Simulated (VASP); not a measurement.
# Tm3BF (P6/mmm) in VASP: further runs

Runs on Tm3BF. Level: PBE. Tasks: single point, relaxation of cell and atoms.

Everything below comes from runs of VASP 6.6.1. Logs are shortened: lines on timing, memory, paths and dates and some standing lists are left out, and cuts for length are marked.

### 1 The cell of the first run

It takes space group P6/mmm (No. 191, hexagonal). The conventional cell has a = 6.065 Å, b = 6.065 Å, c = 3.381 Å, α = 90.00°, β = 90.00°, γ = 120.00°. Tm (site symmetry mmm) has 2 F at 3.03 Å and 6 Tm at 3.03 to 3.38 Å and 4 B at 3.47 Å within 4.0 Å. B (site symmetry 6/mmm) has 2 F at 1.69 Å within 2.2 Å. F (site symmetry 6/mmm) has 2 B at 1.69 Å within 2.2 Å.

The cell was built from a structure type or drawn by symmetry, and may not be a known phase.

### 2 Single point, PBE

The input, INCAR:

```
  PREC = Accurate
  ENCUT = 600
  EDIFF = 1E-6
  ISMEAR = 0
  SIGMA = 0.1
  LREAL = False
  LASPH = True
  NELM = 200
  ALGO = Normal
  ISIF = 2
  LWAVE = False
  LCHARG = True
  GGA = PE
  LELF = True
  LVHAR = True
  NBANDS = 26
  GGA_COMPAT = False
  LMAXMIX = 6
```

The input, KPOINTS:

```
Automatic mesh
0
Gamma
  6 6 4
```

The input, POSCAR:

```
Tm3BF
1.0
    6.0653457511     -0.0000000034      0.0000000000
   -3.0326728726      5.2527435049      0.0000000000
    0.0000000000      0.0000000000      3.3806713898
Tm B F
3 1 1
Direct
    0.5000000000      0.0000000000      0.0000000000
    0.0000000000      0.5000000000      0.0000000000
    0.5000000000      0.5000000000      0.0000000000
    0.0000000000      0.0000000000      0.5000000000
    0.0000000000      0.0000000000      0.0000000000
```

Potentials or basis: VASP PAW PBE potentials, release 64 (Tm_3, B, F), 4f in core.

Started as:

```bash
$ cat potpaw_PBE.64/Tm_3/POTCAR potpaw_PBE.64/B/POTCAR potpaw_PBE.64/F/POTCAR > POTCAR
$ mpirun -np 1 vasp_std > vasp.out
```

OUTCAR:

```text
PREC = Accurate
   ENCUT = 600
   EDIFF = 1E-6
   ISMEAR = 0
   LREAL = False
   LASPH = True
   NELM = 200
   ISIF = 2
   GGA = PE

 ion  position               nearest neighbor table
   1  0.500  0.000  0.000-   3 3.03   3 3.03   2 3.03   2 3.03
   2  0.000  0.500  0.000-   3 3.03   3 3.03   1 3.03   1 3.03
   3  0.500  0.500  0.000-   2 3.03   2 3.03   1 3.03   1 3.03
   4  0.000  0.000  0.500-   5 1.69   5 1.69
   5  0.000  0.000  0.000-   4 1.69   4 1.69

  LATTYP: Found a hexagonal cell.
 ALAT       =     6.0653457511
 C/A-ratio  =     0.5573748849

  Lattice vectors:

 A1 = (   6.0653457511,  -0.0000000034,   0.0000000000)
 A2 = (  -3.0326728726,   5.2527435049,   0.0000000000)
 A3 = (   0.0000000000,   0.0000000000,   3.3806713898)

Analysis of symmetry for initial positions (statically):
=====================================================================
 Subroutine PRICEL returns:
 Original cell was already a primitive cell.

 Routine SETGRP: Setting up the symmetry group for a
 hexagonal supercell.

 Subroutine GETGRP returns: Found 24 space group operations
 (whereof 24 operations were pure point group operations)
 out of a pool of 24 trial point group operations.

The static configuration has the point symmetry D_6h.

Analysis of symmetry for dynamics (positions and initial velocities):
=====================================================================
 Subroutine PRICEL returns:
 Original cell was already a primitive cell.

 Routine SETGRP: Setting up the symmetry group for a
 hexagonal supercell.

 Subroutine GETGRP returns: Found 24 space group operations
 (whereof 24 operations were pure point group operations)
 out of a pool of 24 trial point group operations.

The dynamic configuration has the point symmetry D_6h.

 Subroutine INISYM returns: Found 24 space group operations
 (whereof 24 operations are pure point group operations),
 and found     1 'primitive' translations

----------------------------------------------------------------------------------------

                                     Primitive cell

  volume of cell :     107.7072

  direct lattice vectors                    reciprocal lattice vectors
     6.065345751 -0.000000003  0.000000000     0.164871063  0.095188352  0.000000000
    -3.032672873  5.252743505  0.000000000     0.000000000  0.190376705  0.000000000
     0.000000000  0.000000000  3.380671390     0.000000000  0.000000000  0.295799232

  length of vectors
     6.065345751  6.065345751  3.380671390     0.190376705  0.190376705  0.295799232

  position of ions in fractional coordinates (direct lattice)
     0.500000000  0.000000000  0.000000000
     0.000000000  0.500000000  0.000000000
     0.500000000  0.500000000  0.000000000
     0.000000000  0.000000000  0.500000000
     0.000000000  0.000000000  0.000000000

  ion indices of the primitive-cell ions
   primitive index   ion index
                 1           1
                 2           2
                 3           3
                 4           4
                 5           5

----------------------------------------------------------------------------------------

 KPOINTS: Automatic mesh

Automatic generation of k-mesh.
 Grid dimensions read from file:
 generate k-points for:    6    6    4

 Generating k-lattice:

  Cartesian coordinates                     Fractional coordinates (reciprocal lattice)
     0.027478510  0.015864725  0.000000000     0.166666667 -0.000000000  0.000000000
     0.000000000  0.031729451  0.000000000     0.000000000  0.166666667  0.000000000
     0.000000000  0.000000000  0.073949808     0.000000000  0.000000000  0.250000000

  Length of vectors
     0.031729451  0.031729451  0.073949808

  Shift w.r.t. Gamma in fractional coordinates (k-lattice)
     0.000000000  0.000000000  0.000000000

 Subroutine IBZKPT returns following result:
 ===========================================

 Found     21 irreducible k-points:

 Following reciprocal coordinates:
            Coordinates               Weight
  0.000000  0.000000  0.000000      1.000000
  0.166667  0.000000  0.000000      6.000000
  0.333333  0.000000  0.000000      6.000000
  0.500000  0.000000  0.000000      3.000000
  0.166667  0.166667  0.000000      6.000000
  0.333333  0.166667  0.000000     12.000000
[... 13 lines left out ...]
  0.333333  0.166667  0.500000     12.000000
  0.333333  0.333333  0.500000      2.000000
   k-points           NKPTS =     21   k-points in BZ     NKDIM =     21   number of bands    NBANDS=     26
   number of dos      NEDOS =    301   number of ions     NIONS =      5
   total plane-waves  NPLWV =  64512
   dimension x,y,z NGX =    48 NGY =   48 NGZ =   28
   dimension x,y,z NGXF=    96 NGYF=   96 NGZF=   56
   ions per type =               3   1   1
   NGX,Y,Z   is equivalent  to a cutoff of  13.16, 13.16, 13.77 a.u.
   NGXF,Y,Z  is equivalent  to a cutoff of  26.31, 26.31, 27.54 a.u.
 SYSTEM =  unknown system
   PREC   = accura    normal or accurate (medium, high low for compatibility)
   ISTART =      0    job   : 0-new  1-cont  2-samecut
   ICHARG =      2    charge: 1-file 2-atom 10-const
   ISPIN  =      1    spin polarized calculation?
   LNONCOLLINEAR =      F non collinear calculations
   LSORBIT =      F    spin-orbit coupling
   LASPH  =      T    aspherical Exc in radial PAW
   ENCUT  =  600.0 eV  44.10 Ry    6.64 a.u.  12.11 12.11  6.75*2*pi/ulx,y,z
   NELM   =    200;   NELMIN=  2; NELMDL= -5     # of ELM steps
   EDIFF  = 0.1E-05   stopping-criterion for ELM
   LREAL  =      F    real-space projection
   EDIFFG = 0.1E-04   stopping-criterion for IOM
   NSW    =      0    number of steps for IOM
   IBRION =     -1    ionic relax: 0-MD 1-quasi-New 2-CG
   NFREE  =      0    steps in history (QN), initial steepest desc. (CG)
   ISIF   =      2    stress and relaxation
   ISYM   =      2    0-nonsym 1-usesym 2-fastsym
   POTIM  = 0.5000    time-step for ionic-motion
   TEBEG  =    0.0;   TEEND  =   0.0 temperature during run
   PSTRESS=    0.0 pullay stress
   NELECT =      37.0000    total number of electrons
   NUPDOWN=      -1.0000    fix difference up-down
   EMIN   =  10.00;   EMAX   =-10.00  energy-range for DOS
   EFERMI =   0.00;   METHOD = LEGACY
   ISMEAR =     0;   SIGMA  =   0.10  broadening in eV -4-tet -1-fermi 0-gaus
   EFERMI_NEDOS =   21; number of points for ismear=-14 and -15
   IALGO  =     38    algorithm
   IMIX   =      4    mixing-type and parameters
     AMIX     =   0.40;   BMIX     =  1.00
     AMIX_MAG =   1.60;   BMIX_MAG =  1.00
  volume/ion in A,a.u.               =      21.54       145.37
  Fermi-wavevector in a.u.,A,eV,Ry     =   1.146552  2.166669 17.885973  1.314582
  Thomas-Fermi vector in A             =   2.283236
   LORBIT       =      0    0 simple, 1 ext, 2 COOP (PROOUT), +10 PAW based schemes
   GGA     = PE    functional components
   LHFCALC =     F    Hartree Fock is set to
   AEXX    =    0.0000 exact exchange contribution
   IVDW    =     0    specifies the selected vdW correction
   LEPSILON=     F    determine dielectric tensor
   LRPA    =     F    only Hartree local field effects (RPA)
 non-spin polarized calculation
 Gauss-broadening in eV      SIGMA  =   0.10
  energy-cutoff  :      600.00
  volume of cell :      107.71
 maximum number of plane-waves:      3626
   NGX = 25   NGY = 25   NGZ = 13

 number of electron      36.9999996 magnetization

 Free energy of the ion-electron system (eV)
  ---------------------------------------------------
  ext. energy  EPLUGINS =         0.00000000
  ---------------------------------------------------
  free energy    TOTEN  =       -19.61437817 eV

  energy without entropy =      -19.59608127  energy(sigma->0) =      -19.60522972

 E-fermi :   3.3578     XC(G=0): -10.0134

 val. band max:        3.3555540570   @ k =   0.1667   0.1667   0.2500
 cond. band min:       3.3715098870   @ k =   0.1667   0.0000   0.5000
 fundamental gap:      0.0159558300
 Fermi energy:         3.3577664132

 k-point     1 :       0.0000    0.0000    0.0000
  band No.  band energies     occupation
      1     -23.4332      2.00000
      2     -23.0487      2.00000
      3     -22.8002      2.00000
      4     -22.8002      2.00000
      5     -22.1581      2.00000
      6     -22.1393      2.00000
[... 18 lines left out ...]
     25       5.1391      0.00000
     26       6.3102      0.00000

 k-point     2 :       0.1667    0.0000    0.0000
  band No.  band energies     occupation
      1     -23.4541      2.00000
      2     -22.9867      2.00000
      3     -22.7643      2.00000
      4     -22.7562      2.00000
      5     -22.1920      2.00000
      6     -22.1301      2.00000
[... 18 lines left out ...]
     25       5.2871      0.00000
     26       6.3548      0.00000

 k-point     3 :       0.3333    0.0000    0.0000
  band No.  band energies     occupation
      1     -23.4912      2.00000
      2     -22.8636      2.00000
      3     -22.6407      2.00000
      4     -22.6373      2.00000
      5     -22.2943      2.00000
      6     -22.1061      2.00000
[... 18 lines left out ...]
     25       5.6483      0.00000
     26       6.5195      0.00000

 k-point     4 :       0.5000    0.0000    0.0000
  band No.  band energies     occupation
      1     -23.5081      2.00000
      2     -22.8149      2.00000
      3     -22.5161      2.00000
      4     -22.4526      2.00000
      5     -22.4090      2.00000
      6     -22.2790      2.00000
[... 18 lines left out ...]
     25       5.8589      0.00000
     26       6.9325      0.00000
[... 409 lines left out ...]
      1     -23.4552      2.00000
      2     -22.8302      2.00000
      3     -22.6744      2.00000
      4     -22.6055      2.00000
      5     -22.5198      2.00000
      6     -22.3822      2.00000
[... 18 lines left out ...]
     25       6.5607      0.00000
     26       6.7063      0.00000

 k-point    20 :       0.3333    0.1667    0.5000
  band No.  band energies     occupation
      1     -23.4771      2.00000
      2     -22.7278      2.00000
      3     -22.5730      2.00000
      4     -22.4856      2.00000
      5     -22.4186      2.00000
      6     -22.4170      2.00000
[... 18 lines left out ...]
     25       5.9566      0.00000
     26       6.0253      0.00000

 k-point    21 :       0.3333    0.3333    0.5000
  band No.  band energies     occupation
      1     -23.4830      2.00000
      2     -22.5724      2.00000
      3     -22.5724      2.00000
      4     -22.5571      2.00000
      5     -22.4513      2.00000
      6     -22.4513      2.00000
[... 18 lines left out ...]
     25       6.1062      0.00000
     26       6.3141      0.00000

------------------------ aborting loop because EDIFF is reached ----------------------------------------

  FORCE on cell =-STRESS in cart. coord.  units (eV):
  Direction    XX          YY          ZZ          XY          YZ          ZX
  --------------------------------------------------------------------------------------
  -------------------------------------------------------------------------------------
  Total        0.2099528      0.2099528      0.0470585      0.0000000      0.0000000      0.0000000
  in kB        3.1231119      3.1231119      0.7000101      0.0000000      0.0000000      0.0000000
  external PRESSURE =       2.3154113 kB  Pullay stress =       0.0000000 kB

 VOLUME and BASIS-vectors are now :
 -----------------------------------------------------------------------------
  energy-cutoff  :      600.00
  volume of cell :      107.71
      direct lattice vectors                 reciprocal lattice vectors
     6.065345751 -0.000000003  0.000000000     0.164871063  0.095188352  0.000000000
    -3.032672873  5.252743505  0.000000000     0.000000000  0.190376705  0.000000000
     0.000000000  0.000000000  3.380671390     0.000000000  0.000000000  0.295799232

 POSITION                                       TOTAL-FORCE (eV/Angst)
 -----------------------------------------------------------------------------------
      3.03267     -0.00000      0.00000        -0.000000      0.000000      0.000000
     -1.51634      2.62637      0.00000        -0.000000      0.000000      0.000000
      1.51634      2.62637      0.00000         0.000000      0.000000      0.000000
      0.00000      0.00000      1.69034        -0.000000      0.000000      0.000000
      0.00000      0.00000      0.00000        -0.000000      0.000000      0.000000
 -----------------------------------------------------------------------------------
    total drift:                               -0.000000      0.000000      0.000000

  FREE ENERGIE OF THE ION-ELECTRON SYSTEM (eV)
  ---------------------------------------------------
  free  energy   TOTEN  =       -19.6143781702 eV

  energy  without entropy=      -19.5960812695  energy(sigma->0) =      -19.60522972
```

Run time: 54 s. Hardware: 1 thread of Intel Xeon Platinum 8488C (Sapphire Rapids), shared host; peak memory 0.28 GiB.

Results:

```yaml
Free_energy: -19.6144 eV
Pressure: 0.2 GPa
Band_gap_on_the_k_mesh: zero (an odd number of electrons rules out a gap without spin polarisation)
```

Caveat: the k points lie up to 0.46 Å⁻¹ apart, too coarse for converged energies and pressures of a metal; spin-orbit coupling is left out, which moves the levels of the heavy elements; the 4f electrons are frozen in the core, so they carry no moment and show no levels; an odd number of electrons without spin polarisation forces a metal; a magnetic or distorted state may lie lower; the run has no spin polarisation. With open d or f shells a metallic result of PBE can be an artefact of self-interaction; +U or a hybrid may open a gap.

### 3 Single point, PBE

This run uses another cell than the first one, of 21.97 Å³/atom.

The input, INCAR:

```
ALGO     = Normal         # electronic algorithm
EDIFF    = 1E-6           # SCF threshold, eV
ENCUT    = 600            # plane-wave cutoff, eV
GGA      = PE             # functional
GGA_COMPAT= False        
ISIF     = 2              # what is computed and relaxed
ISMEAR   = 0              # smearing method
LASPH    = True           # aspherical terms in the spheres
LCHARG   = True           # write CHGCAR
LELF     = True           # ELF
LMAXMIX  = 6              # l up to which the mixer works
LREAL    = False          # projectors in reciprocal space
LVHAR    = True         
LWAVE    = False          # write WAVECAR
NBANDS   = 26             # bands
NELM     = 200            # most SCF steps
PREC     = Accurate       # precision mode
SIGMA    = 0.1            # smearing width, eV
```

The input, KPOINTS:

```
k-points
0
Gamma
  6 6 4
```

Changes to POSCAR since step 2:

```diff
@@ -2,5 +2,5 @@
 1.0
-    6.0653457511     -0.0000000034      0.0000000000
-   -3.0326728726      5.2527435049      0.0000000000
-    0.0000000000      0.0000000000      3.3806713898
+    5.0967066500      0.0000000000      0.0000000000
+   -2.5483533200      4.4138774300      0.0000000000
+    0.0000000000      0.0000000000      4.8827667900
 Tm B F
```

Potentials or basis: VASP PAW PBE potentials, release 64 (Tm_3, B, F), 4f in core.

Started as:

```bash
$ cat potpaw_PBE.64/Tm_3/POTCAR potpaw_PBE.64/B/POTCAR potpaw_PBE.64/F/POTCAR > POTCAR
$ mpirun -np 1 vasp_std > vasp.out
```

Run time: 67 s. Hardware: 1 thread of Intel Xeon Platinum 8488C (Sapphire Rapids), shared host; peak memory 0.29 GiB.

The run converged. Its results:

```
Free energy            : -14.1991 eV
Pressure               : 11.2 GPa
Band gap on the k mesh : zero (an odd number of electrons rules out a gap without spin polarisation)
```

Stress tensor (GPa, compression positive):
```
 24.68   0.00   0.00
  0.00  24.68   0.00
  0.00   0.00 -15.63
```

Levels at points of the mesh, in eV from the Fermi level:
| k point | band 14 | band 15 | band 16 | band 17 | band 18 | band 19 | band 20 | band 21 | band 22 | band 23 |
| --- | --- | --- | --- | --- | --- | --- | --- | --- | --- | --- |
| (0.00, 0.00, 0.00) | -5.63 | -3.45 | -1.75 | -1.23 | -1.23 | 0.36 | 0.45 | 0.45 | 0.45 | 1.09 |
| (0.50, 0.00, 0.00) | -4.91 | -2.27 | -0.91 | -0.40 | 0.29 | 0.79 | 1.05 | 1.49 | 1.74 | 2.14 |
| (0.00, 0.00, 0.50) | -3.91 | -3.53 | -2.05 | -1.59 | -1.19 | -1.19 | -0.94 | -0.94 | 1.26 | 2.55 |
| (0.50, 0.00, 0.50) | -3.70 | -1.51 | -0.98 | -0.87 | -0.26 | 0.05 | 1.50 | 1.73 | 2.33 | 2.58 |

Caveat: the cell stands under pressure; spin-orbit coupling is left out, which moves the levels of the heavy elements; the 4f electrons are frozen in the core, so they carry no moment and show no levels; an odd number of electrons without spin polarisation forces a metal; a magnetic or distorted state may lie lower; the run has no spin polarisation. With open d or f shells a metallic result of PBE can be an artefact of self-interaction; +U or a hybrid may open a gap.

(Continued in part 2 of 2.)
